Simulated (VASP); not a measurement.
# Ru (Cmcm) in VASP: single point with PBEsol

Aim: the single point of Ru with PBEsol.

All numbers are computed with VASP 6.6.1; they aren't measurements. Logs are shortened: lines on timing, memory, paths and dates and some standing lists are left out, and cuts for length are marked.

## (1) The cell of the first run

It takes space group Cmcm (No. 63, orthorhombic). The conventional cell has a = 2.706 Å, b = 4.687 Å, c = 4.282 Å, α = 90.00°, β = 90.00°, γ = 90.00°. Ru (site symmetry m2m) has 12 Ru at 2.62 to 2.71 Å within 3.5 Å.

## (2) Single point, PBEsol (atom 1 (Ru) moved by (-0.100, +0.000) A along y and z)

INCAR reads:

```
SYSTEM = Ru
PREC = Accurate
ENCUT = 520
EDIFF = 1E-6
ISMEAR = 0
SIGMA = 0.15
LREAL = .False.
LASPH = .True.
NELM = 80
ALGO = Fast
ISIF = 2
LWAVE = .False.
LCHARG = .False.
GGA = PS
NBANDS = 21
```

KPOINTS reads:

```
regular mesh
0
Gamma
  24 24 12
  0 0 0
```

POSCAR reads:

```
Ru
1.0
    2.7057993342      0.0000000000      0.0000000000
   -1.3528996671      2.3432909610      0.0000000000
    0.0000000000      0.0000000000      4.2819000000
Ru
2
Direct
    0.3119958209      0.6239916418      0.2500000000
    0.6666666667      0.3333333333      0.7500000000
```

Potentials or basis: VASP PAW PBE potentials, release 64 (Ru_pv).

Started as:

```console
$ cat potpaw_PBE.64/Ru_pv/POTCAR > POTCAR
$ mpirun -np 1 vasp_std > vasp.out
```

OUTCAR:

```text
SYSTEM = Ru
   PREC = Accurate
   ENCUT = 520
   EDIFF = 1E-6
   ISMEAR = 0
   LREAL = .False.
   LASPH = .True.
   NELM = 80
   ISIF = 2
   GGA = PS

 ion  position               nearest neighbor table
   1  0.312  0.624  0.250-   2 2.62   2 2.62   2 2.62   2 2.62   2 2.71   2 2.71
   2  0.667  0.333  0.750-   1 2.62   1 2.62   1 2.62   1 2.62   1 2.71   1 2.71

  LATTYP: Found a hexagonal cell.
 ALAT       =     2.7057993342
 C/A-ratio  =     1.5824898565

  Lattice vectors:

 A1 = (   2.7057993342,   0.0000000000,   0.0000000000)
 A2 = (  -1.3528996671,   2.3432909610,   0.0000000000)
 A3 = (   0.0000000000,   0.0000000000,   4.2819000000)

Analysis of symmetry for initial positions (statically):
=====================================================================
 Subroutine PRICEL returns:
 Original cell was already a primitive cell.

 Routine SETGRP: Setting up the symmetry group for a
 hexagonal supercell.

 Subroutine GETGRP returns: Found  8 space group operations
 (whereof  2 operations were pure point group operations)
 out of a pool of 24 trial point group operations.

The static configuration has the point symmetry C_1h.
 The point group associated with its full space group is D_2h.

Analysis of symmetry for dynamics (positions and initial velocities):
=====================================================================
 Subroutine PRICEL returns:
 Original cell was already a primitive cell.

 Routine SETGRP: Setting up the symmetry group for a
 hexagonal supercell.

 Subroutine GETGRP returns: Found  8 space group operations
 (whereof  2 operations were pure point group operations)
 out of a pool of 24 trial point group operations.

The dynamic configuration has the point symmetry C_1h.
 The point group associated with its full space group is D_2h.

 Subroutine INISYM returns: Found  8 space group operations
 (whereof  2 operations are pure point group operations),
 and found     1 'primitive' translations

----------------------------------------------------------------------------------------

                                     Primitive cell

  volume of cell :      27.1493

  direct lattice vectors                    reciprocal lattice vectors
     2.705799334  0.000000000  0.000000000     0.369576556  0.213375124  0.000000000
    -1.352899667  2.343290961  0.000000000     0.000000000  0.426750249  0.000000000
     0.000000000  0.000000000  4.281900000     0.000000000  0.000000000  0.233541185

  length of vectors
     2.705799334  2.705799334  4.281900000     0.426750249  0.426750249  0.233541185

  position of ions in fractional coordinates (direct lattice)
     0.311995821  0.623991642  0.250000000
     0.666666667  0.333333333  0.750000000

  ion indices of the primitive-cell ions
   primitive index   ion index
                 1           1
                 2           2

----------------------------------------------------------------------------------------

 KPOINTS: regular mesh

Automatic generation of k-mesh.
 Grid dimensions read from file:
 generate k-points for:   24   24   12

 Generating k-lattice:

  Cartesian coordinates                     Fractional coordinates (reciprocal lattice)
     0.015399023  0.008890630  0.000000000     0.041666667  0.000000000  0.000000000
     0.000000000  0.017781260  0.000000000     0.000000000  0.041666667  0.000000000
     0.000000000  0.000000000  0.019461765     0.000000000  0.000000000  0.083333333

  Length of vectors
     0.017781260  0.017781260  0.019461765

  Shift w.r.t. Gamma in fractional coordinates (k-lattice)
     0.000000000  0.000000000  0.000000000

 Subroutine IBZKPT returns following result:
 ===========================================

 Found   1099 irreducible k-points:

 Following reciprocal coordinates:
            Coordinates               Weight
  0.000000  0.000000  0.000000      1.000000
  0.041667  0.000000  0.000000      4.000000
  0.000000  0.041667  0.000000      2.000000
  0.083333  0.000000  0.000000      4.000000
  0.000000  0.083333  0.000000      2.000000
  0.125000  0.000000  0.000000      4.000000
[... 16 lines left out ...]
  0.000000  0.458333  0.000000      2.000000
  0.500000  0.000000  0.000000      2.000000
 [... further k-points ...]
   k-points           NKPTS =   1099   k-points in BZ     NKDIM =   1099   number of bands    NBANDS=     21
   number of dos      NEDOS =    301   number of ions     NIONS =      2
   total plane-waves  NPLWV =  12800
   dimension x,y,z NGX =    20 NGY =   20 NGZ =   32
   dimension x,y,z NGXF=    40 NGYF=   40 NGZF=   64
   ions per type =               2
   NGX,Y,Z   is equivalent  to a cutoff of  12.29, 12.29, 12.42 a.u.
   NGXF,Y,Z  is equivalent  to a cutoff of  24.58, 24.58, 24.85 a.u.
 SYSTEM =  Ru
   PREC   = accura    normal or accurate (medium, high low for compatibility)
   ISTART =      0    job   : 0-new  1-cont  2-samecut
   ICHARG =      2    charge: 1-file 2-atom 10-const
   ISPIN  =      1    spin polarized calculation?
   LNONCOLLINEAR =      F non collinear calculations
   LSORBIT =      F    spin-orbit coupling
   LASPH  =      T    aspherical Exc in radial PAW
   ENCUT  =  520.0 eV  38.22 Ry    6.18 a.u.   5.03  5.03  7.96*2*pi/ulx,y,z
   NELM   =     80;   NELMIN=  2; NELMDL= -5     # of ELM steps
   EDIFF  = 0.1E-05   stopping-criterion for ELM
   LREAL  =      F    real-space projection
   EDIFFG = 0.1E-04   stopping-criterion for IOM
   NSW    =      0    number of steps for IOM
   IBRION =     -1    ionic relax: 0-MD 1-quasi-New 2-CG
   NFREE  =      0    steps in history (QN), initial steepest desc. (CG)
   ISIF   =      2    stress and relaxation
   ISYM   =      2    0-nonsym 1-usesym 2-fastsym
   POTIM  = 0.5000    time-step for ionic-motion
   TEBEG  =    0.0;   TEEND  =   0.0 temperature during run
   PSTRESS=    0.0 pullay stress
   NELECT =      28.0000    total number of electrons
   NUPDOWN=      -1.0000    fix difference up-down
   EMIN   =  10.00;   EMAX   =-10.00  energy-range for DOS
   EFERMI =   0.00;   METHOD = LEGACY
   ISMEAR =     0;   SIGMA  =   0.15  broadening in eV -4-tet -1-fermi 0-gaus
   EFERMI_NEDOS =   21; number of points for ismear=-14 and -15
   IALGO  =     68    algorithm
   IMIX   =      4    mixing-type and parameters
     AMIX     =   0.40;   BMIX     =  1.00
     AMIX_MAG =   1.60;   BMIX_MAG =  1.00
  volume/ion in A,a.u.               =      13.57        91.61
  Fermi-wavevector in a.u.,A,eV,Ry     =   1.654022  3.125649 37.222686  2.735790
  Thomas-Fermi vector in A             =   2.742361
   LORBIT       =      0    0 simple, 1 ext, 2 COOP (PROOUT), +10 PAW based schemes
   GGA     = PS    functional components
   LHFCALC =     F    Hartree Fock is set to
   AEXX    =    0.0000 exact exchange contribution
   IVDW    =     0    specifies the selected vdW correction
   LEPSILON=     F    determine dielectric tensor
   LRPA    =     F    only Hartree local field effects (RPA)
 non-spin polarized calculation
 RMM-DIIS sequential band-by-band and
 Gauss-broadening in eV      SIGMA  =   0.15
  energy-cutoff  :      520.00
  volume of cell :       27.15
 maximum number of plane-waves:       756
   NGX =  9   NGY =  9   NGZ = 15

 number of electron      28.0000007 magnetization

 Free energy of the ion-electron system (eV)
  ---------------------------------------------------
  ext. energy  EPLUGINS =         0.00000000
  ---------------------------------------------------
  free energy    TOTEN  =       -20.30363869 eV

  energy without entropy =      -20.28345214  energy(sigma->0) =      -20.29354541

 E-fermi :  12.7241     XC(G=0): -14.2809

 val. band max:       12.7193819156   @ k =   0.0417   0.0000   0.4167
 cond. band min:      12.7244293684   @ k =   0.0833   0.0417   0.4167
 fundamental gap:      0.0050474528
 Fermi energy:        12.7241421261

 k-point     1 :       0.0000    0.0000    0.0000
  band No.  band energies     occupation
      1     -30.9049      2.00000
      2     -29.9921      2.00000
      3     -29.9221      2.00000
      4     -29.7977      2.00000
      5     -29.7781      2.00000
      6     -29.7430      2.00000
[... 13 lines left out ...]
     20      22.9861      0.00000
     21      23.0990      0.00000

 k-point     2 :       0.0417    0.0000    0.0000
  band No.  band energies     occupation
      1     -30.8987      2.00000
      2     -30.0027      2.00000
      3     -29.9288      2.00000
      4     -29.8040      2.00000
      5     -29.7869      2.00000
      6     -29.7460      2.00000
[... 13 lines left out ...]
     20      22.9860      0.00000
     21      23.0937      0.00000

 k-point     3 :       0.0000    0.0417    0.0000
  band No.  band energies     occupation
      1     -30.8995      2.00000
      2     -29.9961      2.00000
      3     -29.9354      2.00000
      4     -29.8106      2.00000
      5     -29.7802      2.00000
      6     -29.7451      2.00000
[... 13 lines left out ...]
     20      23.0727      0.00000
     21      27.5548      0.00000

 k-point     4 :       0.0833    0.0000    0.0000
  band No.  band energies     occupation
      1     -30.8802      2.00000
      2     -30.0353      2.00000
      3     -29.9466      2.00000
      4     -29.8382      2.00000
      5     -29.7970      2.00000
      6     -29.7551      2.00000
[... 13 lines left out ...]
     20      22.9860      0.00000
     21      23.0786      0.00000

 k-point     5 :       0.0000    0.0833    0.0000
  band No.  band energies     occupation
      1     -30.8834      2.00000
      2     -30.0077      2.00000
      3     -29.9746      2.00000
      4     -29.8481      2.00000
      5     -29.7865      2.00000
      6     -29.7516      2.00000
[... 13 lines left out ...]
     20      22.9862      0.00000
     21      23.0814      0.00000

 k-point     6 :       0.1250    0.0000    0.0000
  band No.  band energies     occupation
      1     -30.8500      2.00000
      2     -30.0901      2.00000
      3     -29.9715      2.00000
      4     -29.8996      2.00000
      5     -29.8058      2.00000
      6     -29.7704      2.00000
[... 13 lines left out ...]
     20      22.9860      0.00000
     21      23.0577      0.00000

 k-point     7 :       0.0000    0.1250    0.0000
  band No.  band energies     occupation
      1     -30.8573      2.00000
      2     -30.0371      2.00000
      3     -30.0259      2.00000
      4     -29.9069      2.00000
      5     -29.7965      2.00000
      6     -29.7623      2.00000
[... 13 lines left out ...]
     20      22.9860      0.00000
     21      23.0591      0.00000
[... 291 lines left out ...]
      1     -30.6627      2.00000
      2     -30.4841      2.00000
      3     -30.4397      2.00000
      4     -30.1624      2.00000
      5     -30.0316      2.00000
      6     -29.8986      2.00000
[... 13 lines left out ...]
     20      24.0727      0.00000
     21      26.3294      0.00000

 k-point    21 :       0.0000    0.4167    0.0000
  band No.  band energies     occupation
      1     -30.6539      2.00000
      2     -30.5429      2.00000
      3     -30.4504      2.00000
      4     -30.1982      2.00000
      5     -29.9231      2.00000
      6     -29.9008      2.00000
[... 13 lines left out ...]
     20      23.3208      0.00000
     21      26.2733      0.00000

 k-point    22 :       0.4583   -0.0000    0.0000
  band No.  band energies     occupation
      1     -30.6991      2.00000
      2     -30.5191      2.00000
      3     -30.3910      2.00000
      4     -30.1735      2.00000
      5     -30.0707      2.00000
      6     -29.9050      2.00000
[... 13 lines left out ...]
     20      24.6921      0.00000
     21      25.8772      0.00000

 k-point    23 :       0.0000    0.4583    0.0000
  band No.  band energies     occupation
      1     -30.6924      2.00000
      2     -30.5163      2.00000
      3     -30.4832      2.00000
      4     -30.2087      2.00000
      5     -29.9399      2.00000
      6     -29.9077      2.00000
[... 13 lines left out ...]
     20      23.7873      0.00000
     21      25.8193      0.00000

 k-point    24 :       0.5000    0.0000    0.0000
  band No.  band energies     occupation
      1     -30.7116      2.00000
      2     -30.5309      2.00000
      3     -30.3713      2.00000
      4     -30.1773      2.00000
      5     -30.0871      2.00000
      6     -29.9072      2.00000
[... 13 lines left out ...]
     20      24.9384      0.00000
     21      25.7179      0.00000

 [... further k-points ...]

------------------------ aborting loop because EDIFF is reached ----------------------------------------

  FORCE on cell =-STRESS in cart. coord.  units (eV):
  Direction    XX          YY          ZZ          XY          YZ          ZX
  --------------------------------------------------------------------------------------
  -------------------------------------------------------------------------------------
  Total       -0.6885781     -1.2151706     -1.0684163      0.0000000      0.0000000      0.0000000
  in kB      -40.6354861    -71.7116192    -63.0511161      0.0000000      0.0000000      0.0000000
  external PRESSURE =     -58.4660738 kB  Pullay stress =       0.0000000 kB

 VOLUME and BASIS-vectors are now :
 -----------------------------------------------------------------------------
  energy-cutoff  :      520.00
  volume of cell :       27.15
      direct lattice vectors                 reciprocal lattice vectors
     2.705799334  0.000000000  0.000000000     0.369576556  0.213375124  0.000000000
    -1.352899667  2.343290961  0.000000000     0.000000000  0.426750249  0.000000000
     0.000000000  0.000000000  4.281900000     0.000000000  0.000000000  0.233541185

 POSITION                                       TOTAL-FORCE (eV/Angst)
 -----------------------------------------------------------------------------------
      0.00000      1.46219      1.07048         0.000000      0.726376      0.000000
      1.35290      0.78110      3.21143        -0.000000     -0.726376      0.000000
 -----------------------------------------------------------------------------------
    total drift:                               -0.000000     -0.000003      0.000000

  FREE ENERGIE OF THE ION-ELECTRON SYSTEM (eV)
  ---------------------------------------------------
  free  energy   TOTEN  =       -20.3036386888 eV

  energy  without entropy=      -20.2834521387  energy(sigma->0) =      -20.29354541
```

Wall time 3.5 min (1 thread of AMD EPYC 9R45 (Zen 5), shared host); peak memory 0.51 GiB.

Results:

```
Free energy            : -20.3036 eV
Pressure               : -5.8 GPa
Largest force          : 0.726 eV/Å
Band gap on the k mesh : zero (bands 14 and 15 overlap by 3.19 eV)
```

Forces on the atoms (eV/Å):
```
Ru   0.000  0.726  0.000
Ru   0.000 -0.726  0.000
```

Caveat: the cell differs from its parent crystal (atom 1 (Ru) moved by (-0.100, +0.000) A along y and z); the cell stands under tension; the PAW data sets were made with another functional, which shifts forces and pressure a little.
